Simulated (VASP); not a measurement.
# MoS2 (P6_3/mmc) in VASP: a series of runs, part 2 of 3

VASP 6.6.1. The steps go on from the part before.

## 4. Single point, r2SCAN+D3(BJ)

This run uses another cell than the first one, of 15.86 Å³/atom.

Contents of POSCAR:

```
MoS2
1.0
    3.0984384963      0.0000000000      0.0000000000
   -1.5492192482      2.6833264499      0.0000000000
    0.0000000000      0.0000000000     11.4455503450
Mo S
2 4
Direct
    0.3333333333      0.6666666667      0.2500000000
    0.6666666667      0.3333333333      0.7500000000
    0.3333333333      0.6666666667      0.6139093144
    0.6666666667      0.3333333333      0.1139093144
    0.3333333333      0.6666666667      0.8860906856
    0.6666666667      0.3333333333      0.3860906856
```

Contents of INCAR.step1:

```
SYSTEM = MoS2
ALGO     = Normal         ! electronic algorithm
EDIFF    = 1E-4           ! SCF threshold, eV
ENCUT    = 520            ! plane-wave cutoff, eV
GGA      = PE             ! functional
ISMEAR   = 0              ! smearing method
LASPH    = .True.         ! aspherical terms in the spheres
LCHARG   = .False.        ! write CHGCAR
LREAL    = .False.        ! projectors in reciprocal space
LWAVE    = .True.         ! write WAVECAR
NBANDS   = 35             ! bands
NELM     = 100            ! most SCF steps
PREC     = Accurate       ! precision mode
SIGMA    = 0.01           ! smearing width, eV
```

Contents of INCAR.step2:

```
SYSTEM = MoS2
ALGO     = Normal         ! electronic algorithm
EDIFF    = 1E-7           ! SCF threshold, eV
ENCUT    = 520            ! plane-wave cutoff, eV
ISIF     = 2              ! what is computed and relaxed
ISMEAR   = 0              ! smearing method
ISTART   = 1            
IVDW     = 12             ! dispersion correction
LASPH    = .True.         ! aspherical terms in the spheres
LCHARG   = .True.         ! write CHGCAR
LELF     = .True.         ! ELF
LMIXTAU  = .True.       
LREAL    = .False.        ! projectors in reciprocal space
LVHAR    = .True.       
LWAVE    = .False.        ! write WAVECAR
METAGGA  = R2SCAN         ! meta-GGA
NBANDS   = 35             ! bands
NELM     = 100            ! most SCF steps
PREC     = Accurate       ! precision mode
SIGMA    = 0.01           ! smearing width, eV
VDW_A1   = 0.49484001   
VDW_A2   = 5.73083694   
VDW_S6   = 1.0          
VDW_S8   = 0.78981345
```

Contents of KPOINTS:

```
k-points
0
Gamma
  12 12 4
  0 0 0
```

Potentials or basis: VASP PAW PBE potentials, release 64 (Mo_sv, S).

Run with:

```
cat potpaw_PBE.64/Mo_sv/POTCAR potpaw_PBE.64/S/POTCAR > POTCAR
cp INCAR.step1 INCAR
mpirun -np 1 vasp_std > vasp.out
cp INCAR.step2 INCAR
mpirun -np 1 vasp_std > vasp.out
```

OUTCAR:

```text
SYSTEM = MoS2
   EDIFF = 1E-7
   ENCUT = 520
   ISIF = 2
   ISMEAR = 0
   ISTART = 1
   IVDW = 12
   LASPH = .True.
   LREAL = .False.
   METAGGA = R2SCAN
   NELM = 100
   PREC = Accurate
 IVDW          = 12

 ion  position               nearest neighbor table
   1  0.333  0.667  0.250-   4 2.37   6 2.37   4 2.37   6 2.37   4 2.37   6 2.37
   2  0.667  0.333  0.750-   3 2.37   5 2.37   3 2.37   5 2.37   3 2.37   5 2.37
   3  0.333  0.667  0.614-   2 2.37   2 2.37   2 2.37
   4  0.667  0.333  0.114-   1 2.37   1 2.37   1 2.37
   5  0.333  0.667  0.886-   2 2.37   2 2.37   2 2.37
   6  0.667  0.333  0.386-   1 2.37   1 2.37   1 2.37

  LATTYP: Found a hexagonal cell.
 ALAT       =     3.0984384963
 C/A-ratio  =     3.6939737092

  Lattice vectors:

 A1 = (   3.0984384963,   0.0000000000,   0.0000000000)
 A2 = (  -1.5492192482,   2.6833264499,   0.0000000000)
 A3 = (   0.0000000000,   0.0000000000,  11.4455503450)

Analysis of symmetry for initial positions (statically):
=====================================================================
 Subroutine PRICEL returns:
 Original cell was already a primitive cell.

 Routine SETGRP: Setting up the symmetry group for a
 hexagonal supercell.

 Subroutine GETGRP returns: Found 24 space group operations
 (whereof 12 operations were pure point group operations)
 out of a pool of 24 trial point group operations.

The static configuration has the point symmetry D_3d.
 The point group associated with its full space group is D_6h.

Analysis of symmetry for dynamics (positions and initial velocities):
=====================================================================
 Subroutine PRICEL returns:
 Original cell was already a primitive cell.

 Routine SETGRP: Setting up the symmetry group for a
 hexagonal supercell.

 Subroutine GETGRP returns: Found 24 space group operations
 (whereof 12 operations were pure point group operations)
 out of a pool of 24 trial point group operations.

The dynamic configuration has the point symmetry D_3d.
 The point group associated with its full space group is D_6h.

 Subroutine INISYM returns: Found 24 space group operations
 (whereof 12 operations are pure point group operations),
 and found     1 'primitive' translations

----------------------------------------------------------------------------------------

                                     Primitive cell

  volume of cell :      95.1597

  direct lattice vectors                    reciprocal lattice vectors
     3.098438496  0.000000000  0.000000000     0.322743214  0.186335882  0.000000000
    -1.549219248  2.683326450  0.000000000     0.000000000  0.372671763  0.000000000
     0.000000000  0.000000000 11.445550345     0.000000000  0.000000000  0.087370198

  length of vectors
     3.098438496  3.098438496 11.445550345     0.372671763  0.372671763  0.087370198

  position of ions in fractional coordinates (direct lattice)
     0.333333333  0.666666667  0.250000000
     0.666666667  0.333333333  0.750000000
     0.333333333  0.666666667  0.613909314
     0.666666667  0.333333333  0.113909314
     0.333333333  0.666666667  0.886090686
     0.666666667  0.333333333  0.386090686

  ion indices of the primitive-cell ions
   primitive index   ion index
[... 35 lines left out ...]
  0.000000  0.000000  0.000000      1.000000
  0.083333  0.000000  0.000000      6.000000
  0.166667  0.000000  0.000000      6.000000
  0.250000  0.000000  0.000000      6.000000
  0.333333  0.000000  0.000000      6.000000
  0.416667  0.000000  0.000000      6.000000
[... 16 lines left out ...]
  0.250000  0.000000  0.250000     12.000000
  0.333333  0.000000  0.250000     12.000000
 [... further k-points ...]
   k-points           NKPTS =     57   k-points in BZ     NKDIM =     57   number of bands    NBANDS=     35
   number of dos      NEDOS =    301   number of ions     NIONS =      6
   total plane-waves  NPLWV =  51840
   dimension x,y,z NGX =    24 NGY =   24 NGZ =   90
   dimension x,y,z NGXF=    48 NGYF=   48 NGZF=  180
   ions per type =               2   4
   NGX,Y,Z   is equivalent  to a cutoff of  12.88, 12.88, 13.07 a.u.
   NGXF,Y,Z  is equivalent  to a cutoff of  25.75, 25.75, 26.14 a.u.
 SYSTEM =  MoS2
   PREC   = accura    normal or accurate (medium, high low for compatibility)
   ISTART =      1    job   : 0-new  1-cont  2-samecut
   ICHARG =      0    charge: 1-file 2-atom 10-const
   ISPIN  =      1    spin polarized calculation?
   LNONCOLLINEAR =      F non collinear calculations
   LSORBIT =      F    spin-orbit coupling
   LASPH  =      T    aspherical Exc in radial PAW
   ENCUT  =  520.0 eV  38.22 Ry    6.18 a.u.   5.76  5.76 21.28*2*pi/ulx,y,z
   NELM   =    100;   NELMIN=  2; NELMDL=  0     # of ELM steps
   EDIFF  = 0.1E-06   stopping-criterion for ELM
   LREAL  =      F    real-space projection
   EDIFFG = 0.1E-05   stopping-criterion for IOM
   NSW    =      0    number of steps for IOM
   IBRION =     -1    ionic relax: 0-MD 1-quasi-New 2-CG
   NFREE  =      0    steps in history (QN), initial steepest desc. (CG)
   ISIF   =      2    stress and relaxation
   ISYM   =      2    0-nonsym 1-usesym 2-fastsym
   POTIM  = 0.5000    time-step for ionic-motion
   TEBEG  =    0.0;   TEEND  =   0.0 temperature during run
   PSTRESS=    0.0 pullay stress
   NELECT =      52.0000    total number of electrons
   NUPDOWN=      -1.0000    fix difference up-down
   EMIN   =  10.00;   EMAX   =-10.00  energy-range for DOS
   EFERMI =   0.00;   METHOD = LEGACY
   ISMEAR =     0;   SIGMA  =   0.01  broadening in eV -4-tet -1-fermi 0-gaus
   EFERMI_NEDOS =   21; number of points for ismear=-14 and -15
   IALGO  =     38    algorithm
   IMIX   =      4    mixing-type and parameters
     AMIX     =   0.40;   BMIX     =  1.00
     AMIX_MAG =   1.60;   BMIX_MAG =  1.00
  volume/ion in A,a.u.               =      15.86       107.03
  Fermi-wavevector in a.u.,A,eV,Ry     =   1.338417  2.529242 24.372950  1.791361
  Thomas-Fermi vector in A             =   2.466889
   LORBIT       =      0    0 simple, 1 ext, 2 COOP (PROOUT), +10 PAW based schemes
   METAGGA = R2SCAN    functional components
   LHFCALC =     F    Hartree Fock is set to
   AEXX    =    0.0000 exact exchange contribution
   IVDW    =    12    specifies the selected vdW correction
   LEPSILON=     F    determine dielectric tensor
   LRPA    =     F    only Hartree local field effects (RPA)
 non-spin polarized calculation
 Gauss-broadening in eV      SIGMA  =   0.01
  energy-cutoff  :      520.00
  volume of cell :       95.16
 maximum number of plane-waves:      2584
 NGX is ok and might be reduce to    24

 number of electron      52.0000003 magnetization

 Free energy of the ion-electron system (eV)
  ---------------------------------------------------
  ext. energy  EPLUGINS =         0.00000000
  ---------------------------------------------------
  free energy    TOTEN  =       -89.57985936 eV

  energy without entropy =      -89.57985936  energy(sigma->0) =      -89.57985936

 E-fermi :   9.4316     XC(G=0): -12.2843

 val. band max:        9.3213620436   @ k =   0.0000   0.0000   0.0000
 cond. band min:       9.8688335744   @ k =   0.1667   0.1667   0.0000
 fundamental gap:      0.5474715308
 Fermi energy:         9.4315584776

 k-point     1 :       0.0000    0.0000    0.0000
  band No.  band energies     occupation
      1     -54.3924      2.00000
      2     -54.3924      2.00000
      3     -27.8753      2.00000
      4     -27.8749      2.00000
      5     -27.5582      2.00000
      6     -27.5582      2.00000
[... 901 lines left out ...]
     34      13.1231      0.00000
     35      15.9713      0.00000

 [... further k-points ...]

------------------------ aborting loop because EDIFF is reached ----------------------------------------

 Edisp (eV)   -1.36532

 E8    (eV) :    -0.4272

  FORCE on cell =-STRESS in cart. coord.  units (eV):
  Direction    XX          YY          ZZ          XY          YZ          ZX
  --------------------------------------------------------------------------------------
  -------------------------------------------------------------------------------------
  Total       5.76800     5.76800     5.71634    -0.00000     0.00000     0.00000
  in kB      97.11423    97.11423    96.24436    -0.00000     0.00000     0.00000
  external pressure =       96.82 kB  Pullay stress =        0.00 kB

 VOLUME and BASIS-vectors are now :
 -----------------------------------------------------------------------------
  energy-cutoff  :      520.00
  volume of cell :       95.16
      direct lattice vectors                 reciprocal lattice vectors
     3.098438496  0.000000000  0.000000000     0.322743214  0.186335882  0.000000000
    -1.549219248  2.683326450  0.000000000     0.000000000  0.372671763  0.000000000
     0.000000000  0.000000000 11.445550345     0.000000000  0.000000000  0.087370198

 POSITION                                       TOTAL-FORCE (eV/Angst)
 -----------------------------------------------------------------------------------
     -0.00000      1.78888      2.86139         0.000000      0.000000      0.000000
      1.54922      0.89444      8.58416        -0.000000     -0.000000      0.000000
     -0.00000      1.78888      7.02653         0.000000      0.000000     -0.001735
      1.54922      0.89444      1.30375         0.000000     -0.000000     -0.001735
     -0.00000      1.78888     10.14180        -0.000000      0.000000      0.001735
      1.54922      0.89444      4.41902         0.000000      0.000000      0.001735
 -----------------------------------------------------------------------------------
    total drift:                               -0.000000      0.000000     -0.000000

  FREE ENERGIE OF THE ION-ELECTRON SYSTEM (eV)
  ---------------------------------------------------
  free  energy   TOTEN  =       -90.9451746878 eV

  energy  without entropy=      -90.9451746878  energy(sigma->0) =      -90.94517469
```

Wall time 11 min (1 thread of AMD EPYC 9R14 (Zen 4), shared host); peak memory 0.3 GiB.

Results:

| Property | Result |
| --- | --- |
| Free energy | -90.9452 eV |
| Pressure | 9.7 GPa |
| Band gap on the k mesh | 0.55 eV (least direct gap 1.93 eV) |
| Dispersion energy per atom | -0.228 eV |

Levels at points of the mesh, in eV from the valence-band top:
```
           k point  band 24  band 25  band 26  band 27  band 28  band 29
(0.00, 0.00, 0.00)    -1.74    -0.95     0.00     2.06     2.06     2.10
(0.50, 0.00, 0.00)    -1.94    -1.78    -1.67     1.62     1.72     1.95
(0.00, 0.00, 0.50)    -2.59    -0.26    -0.26     2.05     2.05     2.05
(0.50, 0.00, 0.50)    -2.04    -1.77    -1.77     1.66     1.66     2.22
```

Caveat: the cell stands under pressure; the PAW data sets were made with another functional, which shifts forces and pressure a little. A k mesh can miss the band edges.

## 5. Single point, r2SCAN+D3(BJ)

This run uses another cell than the first one, of 15.86 Å³/atom.

POSCAR is that of step 4.

Contents of INCAR.step1:

```
SYSTEM = MoS2
  PREC = Accurate
  ENCUT = 520
  ISMEAR = 0
  SIGMA = 0.01
  LREAL = .False.
  LASPH = .True.
  NELM = 80
  NBANDS = 35
  GGA = PE
  ALGO = Normal
  EDIFF = 1E-4
  LWAVE = .True.
  LCHARG = .False.
```

Contents of INCAR.step2:

```
SYSTEM = MoS2
  PREC = Accurate
  ENCUT = 520
  EDIFF = 1E-6
  ISMEAR = 0
  SIGMA = 0.01
  LREAL = .False.
  LASPH = .True.
  NELM = 80
  ALGO = Normal
  ISIF = 2
  LWAVE = .False.
  LCHARG = .False.
  METAGGA = R2SCAN
  LMIXTAU = .True.
  IVDW = 12
  VDW_S6 = 1.0
  VDW_S8 = 0.78981345
  VDW_A1 = 0.49484001
  VDW_A2 = 5.73083694
  NBANDS = 35
  ISTART = 1
```

Contents of KPOINTS:

```
Automatic mesh
0
Gamma
  15 15 4
  0 0 0
```

Run with:

```
cat potpaw_PBE.64/Mo_sv/POTCAR potpaw_PBE.64/S/POTCAR > POTCAR
cp INCAR.step1 INCAR
mpirun -np 1 vasp_std > vasp.out
cp INCAR.step2 INCAR
mpirun -np 1 vasp_std > vasp.out
```

Run time: 13 min. Hardware: 1 thread of AMD EPYC 9R14 (Zen 4), shared host; peak memory 0.35 GiB.

The run converged. Its results:

```
Free energy                : -90.9452 eV
Pressure                   : 9.7 GPa
Band gap on the k mesh     : 0.58 eV (least direct gap 1.93 eV)
Dispersion energy per atom : -0.228 eV
```

Stress tensor (GPa, compression positive):
```
9.71 0.00 0.00
0.00 9.71 0.00
0.00 0.00 9.62
```

Levels at points of the mesh, in eV from the valence-band top:
| k point | band 22 | band 23 | band 24 | band 25 | band 26 | band 27 | band 28 | band 29 | band 30 | band 31 |
| --- | --- | --- | --- | --- | --- | --- | --- | --- | --- | --- |
| (0.00, 0.00, 0.00) | -2.53 | -2.53 | -1.74 | -0.95 | 0.00 | 2.06 | 2.06 | 2.10 | 2.10 | 2.13 |
| (0.00, 0.00, 0.50) | -2.59 | -2.59 | -2.59 | -0.26 | -0.26 | 2.05 | 2.05 | 2.05 | 2.05 | 2.37 |

Caveat: the cell stands under pressure; the PAW data sets were made with another functional, which shifts forces and pressure a little.

(Continued in part 3 of 3.)
